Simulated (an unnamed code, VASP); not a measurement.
## HfO2 in VASP and in the unnamed code

```
CELL_PARAMETERS angstrom
3.60429 0.00000 0.00000
0.00000 3.60429 0.00000
0.00000 0.00000 5.09704
ATOMIC_POSITIONS crystal
Hf 0.00000 0.00000 0.00000
Hf 0.50000 0.50000 0.50000
O 0.00000 0.50000 0.24999
O 0.50000 0.00000 0.75001
O 0.00000 0.50000 0.75001
O 0.50000 0.00000 0.24999
```

Alike in both runs: functional PBE; k mesh 6 × 6 × 4; occupations gaussian, width 0.1 eV; no spin polarisation.

The unnamed code relaxed the structure, and its values are those at the end. VASP's run is a single point on that final structure, the one shown.

```csv
,VASP,unnamed code
version,VASP 6.6.1,unnamed code
potentials or method,"VASP PAW PBE potentials, release 64 (Hf_pv, O)","scalar-relativistic, plane waves, PAW"
plane-wave cutoff (eV),520,420
valence electrons in the cell,44,76
```

VASP gave:

```
gap on the k mesh at the Fermi level (eV) : 3.76
least direct gap on the mesh (eV)         : 3.76
pressure (GPa)                            : -3.6
```

Question: What did the unnamed code give for the same quantities?

Answer: gap on the k mesh at the Fermi level (eV): 3.75; least direct gap on the mesh (eV): 3.75; pressure (GPa): 0.1.

VASP's potentials hold 44 valence electrons a cell and the unnamed code's 76, so a difference there can come from the potentials and not from the codes.

Spin-orbit coupling is off throughout.

Run times:

- unnamed code: 71 s of wall time on 1 thread of an Arm Neoverse N1, started by `dft run input.yaml --threads 1 --pin off --max-ram 2560MiB --backend cpu --events-out ev --progress --plain --runs-dir out`.

Each run was timed once on a shared host, so it is rough. The unnamed code's time covers its whole relaxation, of 6 steps. The unnamed code was a development build.
